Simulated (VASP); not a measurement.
ZnCr: single point with LDA

ZnCr:

```xyz
4
Lattice="3.1848 0.0000 0.0000 -1.5924 2.7582 0.0000 0.0000 0.0000 5.3149" Properties=species:S:1:pos:R:3 pbc="T T T"
Cr    0.0000    0.0000    0.0000
Cr    0.0000    0.0000    2.6574
Zn    0.0000    1.8388    1.3287
Zn    1.5924    0.9194    3.9861
```

| Quantity | Value |
| --- | --- |
| Program | VASP 6.6.1 |
| Task | single point |
| Functional | LDA |
| Potentials or basis | VASP PAW LDA potentials, release 64 (Cr_pv, Zn) |
| Cutoff | 500 eV |
| k mesh | 12 × 12 × 7 |
| Occupations | gaussian, width 0.0394 eV |
| Spin | no spin polarisation |
| Dipole correction | no |
| Further INCAR settings | ALGO = Normal; EDIFF = 1e-06; NBANDS = 32 |

```
Pressure               : 37.4 GPa
Band gap on the k mesh : zero (bands 24 and 25 overlap by 0.81 eV)
```

Stress tensor (GPa, compression positive):
```
36.73  0.00  0.00
 0.00 36.72  0.00
 0.00  0.00 38.68
```

Levels at points of the mesh, in eV from the Fermi level:
```
           k point  band 21  band 22  band 23  band 24  band 25  band 26  band 27  band 28
(0.00, 0.00, 0.00)    -1.57    -1.54    -0.09    -0.09     0.12     0.12     1.07     1.07
(0.50, 0.00, 0.00)    -1.60    -1.37     0.30     0.30     0.65     0.80     0.89     1.13
(0.00, 0.50, 0.00)    -1.60    -1.37     0.30     0.30     0.65     0.80     0.89     1.13
```

It took 3.1 min on 1 thread of Intel Xeon 8481C, on a shared host, peak memory 0.3 GiB.

Caveat: the cell stands under pressure; the run has no spin polarisation. Spin polarisation is off, so any magnetic state and its effect on volume and gap are missing.
